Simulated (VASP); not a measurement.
Write the native input for VASP 6.6.1 that does the following.

```yaml
Task: single point
Functional: PBE
Potentials_or_basis: VASP PAW PBE potentials, release 64 (Si, W_sv)
Cutoff: 520 eV
k_mesh: 18 × 18 × 18
Occupations: gaussian, width 0.1 eV
Spin: no spin polarisation
Dipole_correction: no
Further_INCAR_settings: ALGO = Normal; EDIFF = 1e-07; NBANDS = 18
```

The structure of Si2W lies in POSCAR:

```
Si2W
1.0
   -1.6697260662      1.6697260662      4.0455630739
    1.6697260662     -1.6697260662      4.0455630739
    1.6697260662      1.6697260662     -4.0455630739
Si W
2 1
Direct
    0.3363712062      0.3363712062      0.0000000000
    0.6636287938      0.6636287938      0.0000000000
    0.0000000000      0.0000000000      0.0000000000
```

One way to write it, as run:

INCAR

```
ALGO = Normal
EDIFF = 1E-7
ENCUT = 520
GGA = PE
ISIF = 2
ISMEAR = 0
LASPH = True
LCHARG = False
LREAL = False
LWAVE = False
NBANDS = 18
NELM = 100
PREC = Accurate
SIGMA = 0.1
```

KPOINTS

```
k-points
0
Gamma
  18 18 18
```

Potentials or basis: VASP PAW PBE potentials, release 64 (Si, W_sv).

Launch:

```bash
$ cat potpaw_PBE.64/Si/POTCAR potpaw_PBE.64/W_sv/POTCAR > POTCAR
$ mpirun -np 1 vasp_std > vasp.out
```

It gave:

- Pressure: -16.7 GPa
- Largest force: 0.006 eV/Å
- Band gap on the k mesh: zero (bands 11 and 12 overlap by 1.03 eV)

Caveat: the cell stands under tension; spin-orbit coupling is left out, which moves the levels of the heavy elements.

Wall time 3.4 min on 1 thread of Intel(R) Xeon(R) 6975P-C (Granite Rapids), on a shared host, peak memory 0.48 GiB.
